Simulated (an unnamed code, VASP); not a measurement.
Bi2Te3: VASP beside the unnamed code

Contents of INCAR:

```
SYSTEM = Bi2Te3
PREC = Accurate
ENCUT = 520
EDIFF = 1E-7
ISMEAR = -1
SIGMA = 0.08
LREAL = .False.
LASPH = .True.
NELM = 60
ALGO = Normal
ISIF = 2
LWAVE = .False.
LCHARG = .False.
GGA = PS
NBANDS = 32
```

KPOINTS

```
Automatic mesh
0
Gamma
  7 7 7
  0 0 0
```

Contents of POSCAR:

```
Bi2Te3
1.0
    2.2587905752      1.3041133466     10.1656700000
   -2.2587905752      1.3041133466     10.1656700000
    0.0000000000     -2.6082266932     10.1656700000
Bi Te
2 3
Direct
    0.4000000000      0.4000000000      0.4000000000
    0.6000000000      0.6000000000      0.6000000000
    0.0000000000      0.0000000000      0.0000000000
    0.2095000000      0.2095000000      0.2095000000
    0.7905000000      0.7905000000      0.7905000000
```

Input for the unnamed code:

```yaml
crystal:
  lattice:
    - [2.2587905752, 1.3041133466, 10.16567]
    - [-2.2587905752, 1.3041133466, 10.16567]
    - [0.0, -2.6082266932, 10.16567]
  atoms:
    - { symbol: Bi, position: [0.4, 0.4, 0.4] }
    - { symbol: Bi, position: [0.6, 0.6, 0.6] }
    - { symbol: Te, position: [0.0, 0.0, 0.0] }
    - { symbol: Te, position: [0.2095, 0.2095, 0.2095] }
    - { symbol: Te, position: [0.7905, 0.7905, 0.7905] }
kpoints:
  mp_grid: { grid: [7, 7, 7] }
  band_path:
    path:
      - [0.0, 0.0, 0.0]
      - [0.5, 0.5, 0.5]
      - [0.822361798, 0.177638202, 0.5]
      - [0.5, -0.177638202, 0.177638202]
      - [0.5, 0.0, 0.0]
      - [0.0, 0.0, 0.0]
      - [0.338819101, -0.338819101, 0.0]
      - [0.661180899, 0.0, 0.338819101]
      - [0.5, 0.0, 0.5]
    npoints: 5
scf:
  occupations: { method: fermi_dirac, width: 0.08 }
hamiltonian:
  xc: pbesol
  pseudopotentials: { kind: all_electron, lapw: { basis_error: 0.001 } }
output:
  forces: true
  stress: true
  eigenvalues: true
```

Change from the starting cell: equal xx and yy strain of +3 %.

Alike in both runs: task single point; functional PBEsol; k mesh 7 × 7 × 7; occupations fermi-dirac, width 0.08 eV; no spin polarisation.

|  | VASP | unnamed code |
| --- | --- | --- |
| version | VASP 6.6.1 | unnamed code |
| potentials or method | VASP PAW PBE potentials, release 64 (Bi_d, Te), cutoff 520 eV | all-electron LAPW, scalar-relativistic |

The unnamed code gave:

| Property | Result |
| --- | --- |
| pressure (GPa) | -3.1 |
| traceless stress, the component that is largest in VASP (GPa) | 0.31 |
| rms of the force components (eV/Å) | 0.149 |

Q: Which values does VASP return?

A: Pressure (GPa): -3.2; traceless stress, the component that is largest in VASP (GPa): 0.31; rms of the force components (eV/Å): 0.144.

VASP's potentials were made for PBE, not for PBEsol. Atom by atom the forces differ by 0.005 eV/Å (rms over components). The unnamed code ran all-electron here, and VASP with PAW potentials.

Spin-orbit coupling is off throughout.

Cost of the runs:

|  | VASP | unnamed code |
| --- | --- | --- |
| wall time | not given | 84 s |
| run on | 1 core | 2 threads |
| processor | AMD EPYC 9R45 (Zen 5) | Arm Neoverse V1 |
| launch command | `mpirun -np 1 vasp_std > vasp.out` | `dft run input.yaml --threads 2 --pin off --max-ram 8192MiB --backend cpu --events-out ev --progress --plain --runs-dir out` |

Each run was timed once on a shared host, so it is rough. A run may also have computed things that aren't shown. The unnamed code was a development build. These times show the scale of the cost.
